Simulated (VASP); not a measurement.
# TiC (Fm-3m) in VASP: elastic constants with PBEsol

Aim: the elastic constants of TiC with PBEsol.

All numbers are computed with VASP 6.6.1; they aren't measurements. Logs are shortened: lines on timing, memory, paths and dates and some standing lists are left out, and cuts for length are marked.

## (1) The cell of the first run

The structure is cubic, space group Fm-3m (No. 225). The conventional cell has a = 4.319 Å, b = 4.319 Å, c = 4.319 Å, α = 90.00°, β = 90.00°, γ = 90.00°. Ti (site symmetry m-3m) has 6 C at 2.16 Å within 2.9 Å. C (site symmetry m-3m) has 6 Ti at 2.16 Å within 2.9 Å.

## (2) Elastic constants, PBEsol

The input, INCAR:

```
  PREC = Accurate
  ENCUT = 600
  EDIFF = 1E-8
  ISMEAR = 1
  SIGMA = 0.1
  LREAL = False
  LASPH = True
  NELM = 100
  ALGO = Normal
  ISIF = 3
  LWAVE = False
  LCHARG = True
  GGA = PS
  NBANDS = 15
  IBRION = 6
  NFREE = 2
  POTIM = 0.015
  NSW = 1
```

The input, KPOINTS:

```
Automatic mesh
0
Gamma
  17 17 17
```

The input, POSCAR:

```
TiC
1.0
    0.0000000000      2.1593000000      2.1593000000
    2.1593000000      0.0000000000      2.1593000000
    2.1593000000      2.1593000000      0.0000000000
Ti C
1 1
Direct
    0.0000000000      0.0000000000      0.0000000000
    0.5000000000      0.5000000000      0.5000000000
```

Potentials or basis: VASP PAW PBE potentials, release 64 (Ti_sv, C).

Launch:

```
> cat potpaw_PBE.64/Ti_sv/POTCAR potpaw_PBE.64/C/POTCAR > POTCAR
> mpirun -np 1 vasp_std > vasp.out
```

OUTCAR:

```text
PREC = Accurate
   ENCUT = 600
   EDIFF = 1E-8
   ISMEAR = 1
   LREAL = False
   LASPH = True
   NELM = 100
   ISIF = 3
   GGA = PS
   IBRION = 6
   NFREE = 2
   POTIM = 0.015
   NSW = 1

 ion  position               nearest neighbor table
   1  0.000  0.000  0.000-   2 2.16   2 2.16   2 2.16   2 2.16   2 2.16   2 2.16
   2  0.500  0.500  0.500-   1 2.16   1 2.16   1 2.16   1 2.16   1 2.16   1 2.16

  LATTYP: Found a face centered cubic cell.
 ALAT       =     4.3186000000

  Lattice vectors:

 A1 = (   0.0000000000,   2.1593000000,   2.1593000000)
 A2 = (   2.1593000000,   0.0000000000,   2.1593000000)
 A3 = (   2.1593000000,   2.1593000000,   0.0000000000)

Analysis of symmetry for initial positions (statically):
=====================================================================
 Subroutine PRICEL returns:
 Original cell was already a primitive cell.

 Routine SETGRP: Setting up the symmetry group for a
 face centered cubic supercell.

 Subroutine GETGRP returns: Found 48 space group operations
 (whereof 48 operations were pure point group operations)
 out of a pool of 48 trial point group operations.

The static configuration has the point symmetry O_h .

Analysis of symmetry for dynamics (positions and initial velocities):
=====================================================================
 Subroutine PRICEL returns:
 Original cell was already a primitive cell.

 Routine SETGRP: Setting up the symmetry group for a
 face centered cubic supercell.

 Subroutine GETGRP returns: Found 48 space group operations
 (whereof 48 operations were pure point group operations)
 out of a pool of 48 trial point group operations.

The dynamic configuration has the point symmetry O_h .

 Subroutine INISYM returns: Found 48 space group operations
 (whereof 48 operations are pure point group operations),
 and found     1 'primitive' translations

----------------------------------------------------------------------------------------

                                     Primitive cell

  volume of cell :      20.1358

  direct lattice vectors                    reciprocal lattice vectors
     0.000000000  2.159300000  2.159300000    -0.231556523  0.231556523  0.231556523
     2.159300000  0.000000000  2.159300000     0.231556523 -0.231556523  0.231556523
     2.159300000  2.159300000  0.000000000     0.231556523  0.231556523 -0.231556523

  length of vectors
     3.053711345  3.053711345  3.053711345     0.401067663  0.401067663  0.401067663

  position of ions in fractional coordinates (direct lattice)
     0.000000000  0.000000000  0.000000000
     0.500000000  0.500000000  0.500000000

  ion indices of the primitive-cell ions
   primitive index   ion index
                 1           1
                 2           2

----------------------------------------------------------------------------------------

 KPOINTS: Automatic mesh

Automatic generation of k-mesh.
 Grid dimensions read from file:
 generate k-points for:   17   17   17

 Generating k-lattice:

  Cartesian coordinates                     Fractional coordinates (reciprocal lattice)
    -0.013620972  0.013620972  0.013620972     0.058823529  0.000000000  0.000000000
[... 113 lines left out ...]
  Direction    XX          YY          ZZ          XY          YZ          ZX
  --------------------------------------------------------------------------------------
  -------------------------------------------------------------------------------------
  Total       -0.5511373     -0.5511373     -0.5511373      0.0000000      0.0000000      0.0000000
  in kB      -43.8532129    -43.8532129    -43.8532129      0.0000000      0.0000000      0.0000000
  external PRESSURE =     -43.8532129 kB  Pullay stress =       0.0000000 kB
[... 89 lines left out ...]
  FREE ENERGIE OF THE ION-ELECTRON SYSTEM (eV)
  ---------------------------------------------------
  free  energy   TOTEN  =       -19.7985079526 eV

  energy  without entropy=      -19.7984665891  energy(sigma->0) =      -19.79849416

[... ionic steps 4 to 14 ...]

--------------------------------------- Ionic step       15  -------------------------------------------

 number of electron      16.0000001 magnetization

------------------------ aborting loop because EDIFF is reached ----------------------------------------
[... 67 lines left out ...]
--------------------------------------- Ionic step       17  -------------------------------------------

 number of electron      16.0000002 magnetization

 Free energy of the ion-electron system (eV)
  ---------------------------------------------------
  ext. energy  EPLUGINS =         0.00000000
  ---------------------------------------------------
  free energy    TOTEN  =       -19.79677240 eV

  energy without entropy =      -19.79668872  energy(sigma->0) =      -19.79674451

 E-fermi :   9.4012     XC(G=0): -12.9062

 val. band max:        9.3803616951   @ k =   0.4706   0.4706   0.0000
 cond. band min:       9.4130303710   @ k =  -0.0588   0.0588   0.0000
 fundamental gap:      0.0326686759
 Fermi energy:         9.4011779090

 k-point     1 :       0.0000    0.0000    0.0000
  band No.  band energies     occupation
      1     -46.8984      2.00000
      2     -23.0208      2.00000
      3     -23.0208      2.00000
      4     -23.0208      2.00000
      5      -3.0025      2.00000
      6      10.0642     -0.00000
      7      10.0642     -0.00000
      8      10.0726     -0.00000
      9      11.0025     -0.00000
     10      11.1299     -0.00000
     11      11.1299     -0.00000
     12      11.1506     -0.00000
     13      11.2708     -0.00000
     14      20.0126      0.00000
[... 401 lines left out ...]
      2     -23.1227      2.00000
      3     -23.0446      2.00000
      4     -23.0249      2.00000
      5      -2.5115      2.00000
      6       8.4183      2.00000
      7       8.7350      2.00000
      8       8.8958      2.00000
      9      10.3549     -0.00000
     10      10.9117     -0.00000
     11      11.9419      0.00000
     12      12.9734      0.00000
     13      14.0350      0.00000
     14      20.7483      0.00000
     15      23.4731      0.00000

 [... further k-points ...]

------------------------ aborting loop because EDIFF is reached ----------------------------------------

  FORCE on cell =-STRESS in cart. coord.  units (eV):
  Direction    XX          YY          ZZ          XY          YZ          ZX
  --------------------------------------------------------------------------------------
  -------------------------------------------------------------------------------------
  Total       -0.5428771     -0.5504478     -0.5504478     -0.0000000      0.0000000      0.0000000
  in kB      -43.1959600    -43.7983492    -43.7983492     -0.0000000      0.0000000      0.0000000
  external PRESSURE =     -43.5975528 kB  Pullay stress =       0.0000000 kB
[... 17 lines left out ...]
  FREE ENERGIE OF THE ION-ELECTRON SYSTEM (eV)
  ---------------------------------------------------
  free  energy   TOTEN  =       -19.7967724003 eV

  energy  without entropy=      -19.7966887153  energy(sigma->0) =      -19.79674451

 INTERNAL STRAIN TENSORS FROM STRAINED CELLS
 ============================================

 INTERNAL STRAIN TENSOR FOR ION    1 for displacements in x,y,z  (eV/Angst):
          X           Y           Z          XY          YZ          ZX
  --------------------------------------------------------------------------------
  x    -0.00000    -0.00000    -0.00000     0.00000     0.00000     0.00000
  y    -0.00000     0.00000     0.00000    -0.00000     0.00000     0.00000
  z     0.00000     0.00000    -0.00000     0.00000    -0.00000     0.00000

 INTERNAL STRAIN TENSORS FROM DISPLACED ATOMS
 ============================================

 INTERNAL STRAIN TENSOR FOR ION    1 for displacements in x,y,z  (eV/Angst):
          X           Y           Z          XY          YZ          ZX
  --------------------------------------------------------------------------------
  x     0.00000     0.00000     0.00000     0.00000     0.00000     0.00000
  y     0.00000     0.00000     0.00000     0.00000     0.00000     0.00000
  z     0.00000     0.00000     0.00000     0.00000     0.00000     0.00000

 INTERNAL STRAIN TENSOR FOR ION    2 for displacements in x,y,z  (eV/Angst):
          X           Y           Z          XY          YZ          ZX
  --------------------------------------------------------------------------------
  x     0.00000     0.00000     0.00000     0.00000     0.00000     0.00000
  y     0.00000     0.00000     0.00000     0.00000     0.00000     0.00000
  z     0.00000     0.00000     0.00000     0.00000     0.00000     0.00000

 Eigenvectors and eigenvalues of the dynamical matrix
 ----------------------------------------------------

   1 f  =   15.586539 THz    97.933113 2PiTHz  519.910981 cm-1    64.460717 meV
             X         Y         Z           dx          dy          dz
      0.000000  0.000000  0.000000     0.447849    0.000000    0.000000
      2.159300  2.159300  2.159300    -0.894109    0.000000    0.000000
[... 21 lines left out ...]
   6 f/i=    0.000412 THz     0.002586 2PiTHz    0.013727 cm-1     0.001702 meV
             X         Y         Z           dx          dy          dz
      0.000000  0.000000  0.000000     0.334653    0.823538   -0.096045
      2.159300  2.159300  2.159300     0.167624    0.412501   -0.048108

--------------------------------------------------------------------------------------------------------

 ELASTIC MODULI CONTR FROM IONIC RELAXATION (kBar)
 Direction    XX          YY          ZZ          XY          YZ          ZX
 --------------------------------------------------------------------------------
 XX           0.0000      0.0000      0.0000      0.0000      0.0000      0.0000
 YY           0.0000      0.0000      0.0000      0.0000      0.0000      0.0000
 ZZ           0.0000      0.0000      0.0000      0.0000      0.0000      0.0000
 XY           0.0000      0.0000      0.0000      0.0000      0.0000      0.0000
 YZ           0.0000      0.0000      0.0000      0.0000      0.0000      0.0000
 ZX           0.0000      0.0000      0.0000      0.0000      0.0000      0.0000
 --------------------------------------------------------------------------------

 TOTAL ELASTIC MODULI (kBar)
 Direction    XX          YY          ZZ          XY          YZ          ZX
 --------------------------------------------------------------------------------
 XX        5144.0658   1213.1603   1213.1603     -0.0000     -0.0000     -0.0000
 YY        1213.1603   5144.0658   1213.1603     -0.0000      0.0000      0.0000
 ZZ        1213.1603   1213.1603   5144.0658     -0.0000      0.0000     -0.0000
 XY          -0.0000     -0.0000     -0.0000   1608.8135     -0.0000      0.0000
 YZ          -0.0000      0.0000      0.0000     -0.0000   1608.8135      0.0000
 ZX          -0.0000      0.0000     -0.0000      0.0000      0.0000   1608.8135
 --------------------------------------------------------------------------------
```

Run time: 14 min. Hardware: 1 thread of Intel Xeon 6975P-C (Granite Rapids), shared host; peak memory 0.85 GiB.

What came out:

* Elastic constants C11, C12, C44: 510, 117, 161 GPa
* Voigt bulk modulus: 248 GPa
* Highest phonon frequency at Γ: 520 cm⁻¹

Phonon frequencies in cm⁻¹ (negative: imaginary):
| q point | frequencies |
| --- | --- |
| (0.000, 0.000, 0.000) | 0 0 0 520 520 520 |

Elastic tensor in Voigt notation (GPa, in the Cartesian axes of the cell as first typed):
```
510 117 117   0   0   0
117 510 117   0   0   0
117 117 510   0   0   0
  0   0   0 161   0   0
  0   0   0   0 161   0
  0   0   0   0   0 161
```

Clamped-ion elastic tensor (GPa):
```
510 117 117   0   0   0
117 510 117   0   0   0
117 117 510   0   0   0
  0   0   0 161   0   0
  0   0   0   0 161   0
  0   0   0   0   0 161
```

Pressure term: the cell is under a tension of 4.4 GPa (a pressure of −4.4 GPa), the mean of the first three numbers on OUTCAR's first "in kB" line. VASP's IBRION = 6 tables leave the pressure out of the nine constants of the upper-left block (C11, C12, …, C33). This is a convention, and it matters only for a stressed cell: the moduli and the test of stability need the slopes of stress against strain, which include it. So 4.4 GPa was taken from those nine, and the others, such as C44, are unchanged. That makes C11 510 GPa in place of 514, and the Voigt bulk modulus 248 GPa in place of 252. The table in the OUTCAR excerpt is as VASP printed it.

Caveat: the cell is under stress, which shifts elastic constants; the PAW data sets were made with another functional, which shifts forces and pressure a little.
